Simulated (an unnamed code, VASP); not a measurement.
# One calculation of MgO2, two programs

```
CELL_PARAMETERS angstrom
4.79193 0.00000 0.00000
0.00000 4.79193 0.00000
0.00000 0.00000 4.79193
ATOMIC_POSITIONS crystal
Mg 0.00000 0.50000 0.50000
Mg 0.50000 0.50000 0.00000
Mg 0.50000 0.00000 0.50000
Mg 0.00000 0.00000 0.00000
O 0.41163 0.08837 0.91163
O 0.08837 0.91163 0.41163
O 0.91163 0.41163 0.08837
O 0.58837 0.58837 0.58837
O 0.41163 0.41163 0.41163
O 0.08837 0.58837 0.91163
O 0.91163 0.08837 0.58837
O 0.58837 0.91163 0.08837
```

Alike in both runs: task relaxation of the atoms; functional PBEsol; k mesh 6 × 6 × 6; occupations gaussian, width 0.02 eV; no spin polarisation.

```csv
,VASP,unnamed code
version,VASP 6.6.1,unnamed code
potentials or method,"VASP PAW PBE potentials, release 64 (Mg, O)","scalar-relativistic, plane waves, PAW"
plane-wave cutoff (eV),520,420
valence electrons in the cell,56,88
```

```tsv
	VASP	unnamed code	unnamed code less VASP
gap on the k mesh at the Fermi level, each at its own relaxed structure (eV)	3.99	4.08	+0.094
```

VASP's potentials were made for PBE, not for PBEsol. VASP's potentials hold 56 valence electrons a cell and the unnamed code's 88, so a difference there can come from the potentials and not from the codes. The unnamed code's warnings: stress scf threshold loose.

How long it took:

|  | VASP | unnamed code |
| --- | --- | --- |
| wall time | not given | 4.3 s |
| run on | 1 core | 4 threads |
| processor | virtual AMD Turin | Intel Xeon 6975P-C (Granite Rapids) |
| launch command | `mpirun -np 1 vasp_std > vasp.out` | `dft run input.yaml --threads 4 --pin off --max-ram 10240MiB --backend cpu --events-out ev --progress --plain --runs-dir out` |

Each time is that of a single run on a shared host, so it is rough. The unnamed code's time covers its whole relaxation, of 4 steps. The unnamed code was a development build.
